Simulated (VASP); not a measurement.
Wanted: the native input for a VASP 6.6.1 run.

```
Task                   : relaxation of shape and atoms at fixed volume
Functional             : PBE
Potentials or basis    : VASP PAW PBE potentials, release 64 (Ra_sv, Si)
Cutoff                 : 600 eV
k mesh                 : 4 × 4 × 4
Occupations            : gaussian, width 0.05 eV
Spin                   : no spin polarisation
Dipole correction      : no
Further INCAR settings : ALGO = Normal; EDIFF = 1e-07; IBRION = 2; EDIFFG = -0.01; NSW = 60; ISIF = 4
```

The structure of RaSi lies in POSCAR:

```
RaSi
1.0
    2.4810558792     -7.1761506866      0.0000000000
    2.4810558792      7.1761506866      0.0000000000
    0.0000000000      0.0000000000      4.3969647495
Ra Si
2 2
Direct
    0.8741257806      0.1258742194      0.2500000000
    0.1258742194      0.8741257806      0.7500000000
    0.5451317354      0.4548682646      0.2500000000
    0.4548682646      0.5451317354      0.7500000000
```

The input as run:

INCAR

```
SYSTEM = RaSi
PREC = Accurate
ENCUT = 600
EDIFF = 1E-7
ISMEAR = 0
SIGMA = 0.05
LREAL = .FALSE.
LASPH = .TRUE.
NELM = 100
ALGO = Normal
ISIF = 4
LWAVE = .FALSE.
LCHARG = .FALSE.
GGA = PE
IBRION = 2
NSW = 60
EDIFFG = -0.01
```

KPOINTS

```
regular mesh
0
G
  4 4 4
  0 0 0
```

Potentials or basis: VASP PAW PBE potentials, release 64 (Ra_sv, Si).

Launch:

```bash
$ cat potpaw_PBE.64/Ra_sv/POTCAR potpaw_PBE.64/Si/POTCAR > POTCAR
$ mpirun -np 1 vasp_std > vasp.out
```

Results of the run:

```yaml
Energy_gained_by_relaxing: 0.3 meV/atom
Ionic_steps: 11
Pressure_after_relaxing: -1.1 GPa
Largest_force_after_relaxing: 0.006 eV/Å
Band_gap_on_the_k_mesh: zero (bands 14 and 15 overlap by 0.32 eV)
```

Caveat: spin-orbit coupling is left out, which moves the levels of the heavy elements.

Run time: 7.6 min on 1 thread of Intel(R) Xeon(R) Platinum 8375C CPU @ 2.90GHz (Ice Lake) (shared host), peak memory 0.46 GiB.
